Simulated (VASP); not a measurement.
# Pb in VASP: single point with revPBE+D3(BJ)

Aim: the single point of Pb with revPBE+D3(BJ).

Program: VASP 6.6.1. These are calculated values, not measurements. Logs are shortened: lines on timing, memory, paths and dates and some standing lists are left out, and cuts for length are marked.

**1. The cell of the first run**

The cell holds a slab with vacuum, 3 atoms: a = 3.565 Å, b = 3.565 Å, c = 24.000 Å, α = 90.00°, β = 90.00°, γ = 120.00°.

**2. Single point, revPBE+D3(BJ)**

Contents of INCAR:

```
ALGO = Normal
DIPOL = 0.5 0.5 0.405
EDIFF = 1E-6
ENCUT = 400
GGA = RE
GGA_COMPAT = F
IDIPOL = 3
ISIF = 2
ISMEAR = 1
IVDW = 12
LASPH = T
LCHARG = T
LDIPOL = T
LELF = T
LREAL = F
LVACPOTAV = T
LVHAR = T
LWAVE = F
NBANDS = 28
NELM = 120
NELMDL = -8
PREC = Accurate
SIGMA = 0.1
```

Contents of KPOINTS:

```
k-points
0
Gamma
  12 12 1
```

Contents of POSCAR:

```
Pb
1.0
    3.5650564783      0.0000000000      0.0000000000
   -1.7825282392      3.0874294761      0.0000000000
    0.0000000000      0.0000000000     23.9995303165
Pb
3
Direct
    0.0000000000      0.0000000000      0.2916723747
    0.6666666667      0.3333333333      0.4034619704
    0.3333333333      0.6666666667      0.5209950351
```

Potentials or basis: VASP PAW PBE potentials, release 64 (Pb_d).

Started as:

```sh
$ cat potpaw_PBE.64/Pb_d/POTCAR > POTCAR
$ mpirun -np 1 vasp_std > vasp.out
```

OUTCAR:

```text
EDIFF = 1E-6
   ENCUT = 400
   GGA = RE
   ISIF = 2
   ISMEAR = 1
   IVDW = 12
   LASPH = T
   LREAL = F
   NELM = 120
   NELMDL = -8
   PREC = Accurate
 IVDW          = 12

 ion  position               nearest neighbor table
   1  0.000  0.000  0.292-   2 3.38   2 3.38   2 3.38
   2  0.667  0.333  0.403-   1 3.38   1 3.38   1 3.38   3 3.49   3 3.49   3 3.49
   3  0.333  0.667  0.521-   2 3.49   2 3.49   2 3.49

  LATTYP: Found a hexagonal cell.
 ALAT       =     3.5650564783
 C/A-ratio  =     6.7318794141

  Lattice vectors:

 A1 = (   3.5650564783,   0.0000000000,   0.0000000000)
 A2 = (  -1.7825282392,   3.0874294761,   0.0000000000)
 A3 = (   0.0000000000,   0.0000000000,  23.9995303165)

Analysis of symmetry for initial positions (statically):
=====================================================================
 Subroutine PRICEL returns:
 Original cell was already a primitive cell.

 Routine SETGRP: Setting up the symmetry group for a
 hexagonal supercell.

 Subroutine GETGRP returns: Found  6 space group operations
 (whereof  6 operations were pure point group operations)
 out of a pool of 24 trial point group operations.

The static configuration has the point symmetry C_3v.

Analysis of symmetry for dynamics (positions and initial velocities):
=====================================================================
 Subroutine PRICEL returns:
 Original cell was already a primitive cell.

 Routine SETGRP: Setting up the symmetry group for a
 hexagonal supercell.

 Subroutine GETGRP returns: Found  6 space group operations
 (whereof  6 operations were pure point group operations)
 out of a pool of 24 trial point group operations.

The dynamic configuration has the point symmetry C_3v.

 Subroutine INISYM returns: Found  6 space group operations
 (whereof  6 operations are pure point group operations),
 and found     1 'primitive' translations

----------------------------------------------------------------------------------------

                                     Primitive cell

  volume of cell :     264.1595

  direct lattice vectors                    reciprocal lattice vectors
     3.565056478  0.000000000  0.000000000     0.280500465  0.161947019  0.000000000
    -1.782528239  3.087429476  0.000000000     0.000000000  0.323894038  0.000000000
     0.000000000  0.000000000 23.999530316     0.000000000  0.000000000  0.041667482

  length of vectors
     3.565056478  3.565056478 23.999530316     0.323894038  0.323894038  0.041667482

  position of ions in fractional coordinates (direct lattice)
     0.000000000  0.000000000  0.291672375
     0.666666667  0.333333333  0.403461970
     0.333333333  0.666666667  0.520995035

  ion indices of the primitive-cell ions
   primitive index   ion index
                 1           1
                 2           2
                 3           3

----------------------------------------------------------------------------------------

 KPOINTS: k-points

Automatic generation of k-mesh.
 Grid dimensions read from file:
 generate k-points for:   12   12    1

 Generating k-lattice:

  Cartesian coordinates                     Fractional coordinates (reciprocal lattice)
     0.023375039  0.013495585  0.000000000     0.083333333  0.000000000  0.000000000
     0.000000000  0.026991170  0.000000000     0.000000000  0.083333333  0.000000000
     0.000000000  0.000000000  0.041667482     0.000000000  0.000000000  1.000000000

  Length of vectors
     0.026991170  0.026991170  0.041667482

  Shift w.r.t. Gamma in fractional coordinates (k-lattice)
     0.000000000  0.000000000  0.000000000

 Subroutine IBZKPT returns following result:
 ===========================================

 Found     19 irreducible k-points:

 Following reciprocal coordinates:
            Coordinates               Weight
  0.000000  0.000000  0.000000      1.000000
  0.083333  0.000000  0.000000      6.000000
  0.166667  0.000000  0.000000      6.000000
  0.250000  0.000000  0.000000      6.000000
  0.333333  0.000000  0.000000      6.000000
  0.416667  0.000000  0.000000      6.000000
[... 11 lines left out ...]
  0.333333  0.250000  0.000000     12.000000
  0.333333  0.333333  0.000000      2.000000
   k-points           NKPTS =     19   k-points in BZ     NKDIM =     19   number of bands    NBANDS=     28
   number of dos      NEDOS =    301   number of ions     NIONS =      3
   total plane-waves  NPLWV =  92160
   dimension x,y,z NGX =    24 NGY =   24 NGZ =  160
   dimension x,y,z NGXF=    48 NGYF=   48 NGZF=  320
   ions per type =               3
   NGX,Y,Z   is equivalent  to a cutoff of  11.19, 11.19, 11.08 a.u.
   NGXF,Y,Z  is equivalent  to a cutoff of  22.38, 22.38, 22.17 a.u.
 SYSTEM =  unknown system
   PREC   = accura    normal or accurate (medium, high low for compatibility)
   ISTART =      0    job   : 0-new  1-cont  2-samecut
   ICHARG =      2    charge: 1-file 2-atom 10-const
   ISPIN  =      1    spin polarized calculation?
   LNONCOLLINEAR =      F non collinear calculations
   LSORBIT =      F    spin-orbit coupling
   LASPH  =      T    aspherical Exc in radial PAW
   ENCUT  =  400.0 eV  29.40 Ry    5.42 a.u.   5.81  5.81 39.14*2*pi/ulx,y,z
   NELM   =    120;   NELMIN=  2; NELMDL= -8     # of ELM steps
   EDIFF  = 0.1E-05   stopping-criterion for ELM
   LREAL  =      F    real-space projection
   EDIFFG = 0.1E-04   stopping-criterion for IOM
   NSW    =      0    number of steps for IOM
   IBRION =     -1    ionic relax: 0-MD 1-quasi-New 2-CG
   NFREE  =      0    steps in history (QN), initial steepest desc. (CG)
   ISIF   =      2    stress and relaxation
   ISYM   =      2    0-nonsym 1-usesym 2-fastsym
   POTIM  = 0.5000    time-step for ionic-motion
   TEBEG  =    0.0;   TEEND  =   0.0 temperature during run
   PSTRESS=    0.0 pullay stress
   NELECT =      42.0000    total number of electrons
   NUPDOWN=      -1.0000    fix difference up-down
   EMIN   =  10.00;   EMAX   =-10.00  energy-range for DOS
   EFERMI =   0.00;   METHOD = LEGACY
   ISMEAR =     1;   SIGMA  =   0.10  broadening in eV -4-tet -1-fermi 0-gaus
   EFERMI_NEDOS =   21; number of points for ismear=-14 and -15
   IALGO  =     38    algorithm
   IMIX   =      4    mixing-type and parameters
     AMIX     =   0.40;   BMIX     =  1.00
     AMIX_MAG =   1.60;   BMIX_MAG =  1.00
  volume/ion in A,a.u.               =      88.05       594.21
  Fermi-wavevector in a.u.,A,eV,Ry     =   0.886889  1.675977 10.701959  0.786572
  Thomas-Fermi vector in A             =   2.008115
   LORBIT       =      0    0 simple, 1 ext, 2 COOP (PROOUT), +10 PAW based schemes
   GGA     = RE    functional components
   LHFCALC =     F    Hartree Fock is set to
   AEXX    =    0.0000 exact exchange contribution
   IVDW    =    12    specifies the selected vdW correction
   LEPSILON=     F    determine dielectric tensor
   LRPA    =     F    only Hartree local field effects (RPA)
 non-spin polarized calculation
 Methfessel and Paxton  Order N= 1 SIGMA  =   0.10
  energy-cutoff  :      400.00
  volume of cell :      264.16
 maximum number of plane-waves:      4836
 NGX is ok and might be reduce to    24

 dipolmoment           0.000000      0.000000      0.023031 electrons x Angstroem

 number of electron      41.9999994 magnetization

 dipolmoment           0.000000      0.000000     -0.002778 electrons x Angstroem

 Free energy of the ion-electron system (eV)
  ---------------------------------------------------
  ext. energy  EPLUGINS =         0.00000000
  ---------------------------------------------------
  free energy    TOTEN  =        -9.34028797 eV

  energy without entropy =       -9.33392901  energy(sigma->0) =       -9.33816832

 E-fermi :   0.1556     XC(G=0):  -4.1607

 val. band max:        0.1298803160   @ k =   0.3333   0.2500   0.0000
 cond. band min:       0.1789832142   @ k =   0.3333   0.0833   0.0000
 fundamental gap:      0.0491028982
 Fermi energy:         0.1555656047

 k-point     1 :       0.0000    0.0000    0.0000
  band No.  band energies     occupation
      1     -16.9531      2.00000
      2     -16.9374      2.00000
      3     -16.8976      2.00000
      4     -16.8976      2.00000
      5     -16.8773      2.00000
      6     -16.8773      2.00000
[... 20 lines left out ...]
     27       5.9480      0.00000
     28       6.3591      0.00000

 k-point     2 :       0.0833    0.0000    0.0000
  band No.  band energies     occupation
      1     -16.9463      2.00000
      2     -16.9347      2.00000
      3     -16.8974      2.00000
      4     -16.8869      2.00000
      5     -16.8819      2.00000
      6     -16.8639      2.00000
[... 20 lines left out ...]
     27       5.2306      0.00000
     28       6.0206      0.00000

 k-point     3 :       0.1667    0.0000    0.0000
  band No.  band energies     occupation
      1     -16.9461      2.00000
      2     -16.9321      2.00000
      3     -16.8914      2.00000
      4     -16.8822      2.00000
      5     -16.8675      2.00000
      6     -16.8552      2.00000
[... 20 lines left out ...]
     27       4.7577      0.00000
     28       4.8414      0.00000

 k-point     4 :       0.2500    0.0000    0.0000
  band No.  band energies     occupation
      1     -16.9666      2.00000
      2     -16.9414      2.00000
      3     -16.8930      2.00000
      4     -16.8811      2.00000
      5     -16.8643      2.00000
      6     -16.8514      2.00000
[... 423 lines left out ...]
     27       4.3854      0.00000
     28       5.8566      0.00000

 k-point    18 :       0.3333    0.2500    0.0000
  band No.  band energies     occupation
      1     -16.9507      2.00000
      2     -16.9285      2.00000
      3     -16.9045      2.00000
      4     -16.8783      2.00000
      5     -16.8663      2.00000
      6     -16.8475      2.00000
[... 20 lines left out ...]
     27       3.8120      0.00000
     28       6.1418      0.00000

 k-point    19 :       0.3333    0.3333    0.0000
  band No.  band energies     occupation
      1     -16.9393      2.00000
      2     -16.9257      2.00000
      3     -16.9249      2.00000
      4     -16.8654      2.00000
      5     -16.8406      2.00000
      6     -16.8347      2.00000
[... 20 lines left out ...]
     27       3.1578      0.00000
     28       6.6403      0.00000

------------------------ aborting loop because EDIFF is reached ----------------------------------------

 Edisp (eV)   -1.54261

 E8    (eV) :    -1.1725

  FORCE on cell =-STRESS in cart. coord.  units (eV):
  Direction    XX          YY          ZZ          XY          YZ          ZX
  --------------------------------------------------------------------------------------
  -------------------------------------------------------------------------------------
  Total      -0.89033    -0.89033    -0.57161     0.00000     0.00000     0.00000
  in kB      -5.40001    -5.40001    -3.46694     0.00000     0.00000     0.00000
  external pressure =       -4.76 kB  Pullay stress =        0.00 kB

 VOLUME and BASIS-vectors are now :
 -----------------------------------------------------------------------------
  energy-cutoff  :      400.00
  volume of cell :      264.16
      direct lattice vectors                 reciprocal lattice vectors
     3.565056478  0.000000000  0.000000000     0.280500465  0.161947019  0.000000000
    -1.782528239  3.087429476  0.000000000     0.000000000  0.323894038  0.000000000
     0.000000000  0.000000000 23.999530316     0.000000000  0.000000000  0.041667482

 POSITION                                       TOTAL-FORCE (eV/Angst)
 -----------------------------------------------------------------------------------
      0.00000      0.00000      7.00000        -0.000000      0.000000      0.010639
      1.78253      1.02914      9.68290        -0.000000      0.000000      0.158497
     -0.00000      2.05829     12.50364         0.000000     -0.000000     -0.169137
 -----------------------------------------------------------------------------------
    total drift:                                0.000000      0.000000      0.000170

  FREE ENERGIE OF THE ION-ELECTRON SYSTEM (eV)
  ---------------------------------------------------
  free  energy   TOTEN  =       -10.8828995549 eV

  energy  without entropy=      -10.8765405888  energy(sigma->0) =      -10.88077990

 vacuum level on the upper side and lower side of the slab         3.755         3.801
```

Run time: 3.9 min. Hardware: 1 thread of Intel Xeon (Emerald Rapids), shared host; peak memory 0.31 GiB.

Results:

```yaml
Free_energy: -10.8829 eV
Largest_force: 0.169 eV/Å
Band_gap_on_the_k_mesh: zero (bands 21 and 22 overlap by 3.49 eV)
Dispersion_energy_per_atom: -0.514 eV
```

Forces in eV/Å, atoms in the order of the input:
```
Pb   0.000  0.000  0.011
Pb   0.000  0.000  0.158
Pb   0.000  0.000 -0.169
```

Caveat: the PAW data sets were made with another functional, which shifts forces and pressure a little; spin-orbit coupling is left out, which moves the levels of the heavy elements.

The gap in the log of VASP goes by the Fermi energy; the results here count the filled bands.